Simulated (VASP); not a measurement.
Crystal: Na2N.

```xyz
3
Lattice="3.3240 0.0000 0.0000 -1.6620 2.8786 0.0000 0.0000 0.0000 5.8549" Properties=species:S:1:pos:R:3 pbc="T T T"
Na    0.0000    1.9191    1.4479
Na    1.6620    0.9595    4.4070
N     0.0000    0.0000    0.0000
```

The cell was generated, and may not be a known phase.

```yaml
Program: VASP 6.6.1
Task: relaxation of cell and atoms
Functional: PBE
Potentials_or_basis: VASP PAW PBE potentials, release 64 (Na_sv, N_h)
Cutoff: 1330 eV
k_mesh: 6 × 6 × 4
Occupations: gaussian, width 0.1 eV
Spin: no spin polarisation
```

At the start: pressure 1.3 GPa; volume 18.67 Å³/atom.

Problem. How do energy, volume and symmetry change on relaxing?

Solution. Over 7 steps the energy falls by 130.6 meV/atom and the volume is 20.44 Å³/atom (+9.5 %); space group P-3m1 (No. 164, to 0.1 Å) before and after.

The path:
```tsv
step	energy change (eV)	largest force (eV/Å)	pressure (GPa)	volume (Å³)
1	0.0000	0.7845	1.32	56.02
2	-0.1244	0.6539	1.08	57.25
3	-0.3637	0.2498	0.24	60.67
4	-0.2471	0.3098	-1.49	66.01
5	-0.3882	0.0575	-0.65	62.89
6	-0.3892	0.0995	-0.56	62.53
7	-0.3918	0.0014	0.21	61.32
```

Final structure:
```
Na N
1.0
     3.70113    0.00000    0.00000
    -1.85057    3.20528    0.00000
     0.00000    0.00000    5.16936
Na N
2 1
Direct
  0.33333 0.66667 0.20987
  0.66667 0.33333 0.79013
  0.00000 0.00000 0.00000
```

Caveat: the k points lie up to 0.33 Å⁻¹ apart in the final cell, too coarse for converged energies and pressures of a metal.

Time and hardware: the PBE cell relaxation behind this (3 atoms in its input) needed 4.3 min (wall time) on one MPI rank of Intel Xeon Platinum 8488C (Sapphire Rapids). Command: `mpirun -np 1 vasp_std > vasp.out`. The host was shared with other jobs.
